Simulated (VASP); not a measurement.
Input of a VASP 6.6.1 run:

File POSCAR:

```
TiTe
1.0
    0.0000000000      3.3105989600      3.3105989600
    3.3105989600      0.0000000000      3.3105989600
    3.3105989600      3.3105989600      0.0000000000
Ti Te
1 1
Direct
    0.0000000000      0.0000000000      0.0000000000
    0.2500000000      0.2500000000      0.2500000000
```

File INCAR.step1:

```
PREC = Accurate ; ENCUT = 550
ISMEAR = -1 ; SIGMA = 0.05
LREAL = False ; LASPH = True
NELM = 200 ; LMAXMIX = 4
LDAU = True ; LDAUTYPE = 2
LDAUL = 2 -1 ; LDAUU = 4 0
LDAUJ = 0 0 ; NBANDS = 16
GGA = PE ; ALGO = Normal
EDIFF = 1E-5 ; LWAVE = True
LCHARG = False ; GGA_COMPAT = False
```

File INCAR.step2:

```
PREC = Accurate ; ENCUT = 550
EDIFF = 1E-6 ; ISMEAR = -1
SIGMA = 0.05 ; LREAL = False
LASPH = True ; NELM = 200
ALGO = Normal ; ISIF = 2
LWAVE = False ; LCHARG = False
LMAXMIX = 4 ; LDAU = True
LDAUTYPE = 2 ; LDAUL = 2 -1
LDAUU = 4 0 ; LDAUJ = 0 0
LDAUPRINT = 1 ; METAGGA = R2SCAN
LMIXTAU = True ; NBANDS = 16
ISTART = 1 ; GGA_COMPAT = False
```

KPOINTS

```
Automatic mesh
0
Gamma
  7 7 7
```

Potentials or basis: VASP PAW PBE potentials, release 64 (Ti_sv, Te).

Run with:

```bash
$ cat potpaw_PBE.64/Ti_sv/POTCAR potpaw_PBE.64/Te/POTCAR > POTCAR
$ cp INCAR.step1 INCAR
$ mpirun -np 1 vasp_std > vasp.out
$ cp INCAR.step2 INCAR
$ mpirun -np 1 vasp_std > vasp.out
```

Question: Estimate the band gap on the k mesh.

Answer: Zero (bands 9 and 10 overlap by 0.85 eV).

Question: What does it give for the pressure?

Answer: -5.7 GPa.

Eigenvalues of the final occupation matrices:
```
    site  spin  trace               eigenvalues
site 1 d     1   0.88  0.04 0.04 0.27 0.27 0.27
site 1 d     2   0.88  0.04 0.04 0.27 0.27 0.27
```

Caveat: the cell stands under tension; the PAW data sets were made with another functional, which shifts forces and pressure a little; spin-orbit coupling is left out, which moves the levels of the heavy elements; U without spin polarisation on a metal has little footing; the U is typed as a test and isn't derived for this compound.

The r2SCAN+U single point behind this (2 atoms in its input) needed 78 s of wall time on one MPI rank of Intel Xeon 8481C. The host was shared, so the time is rough.
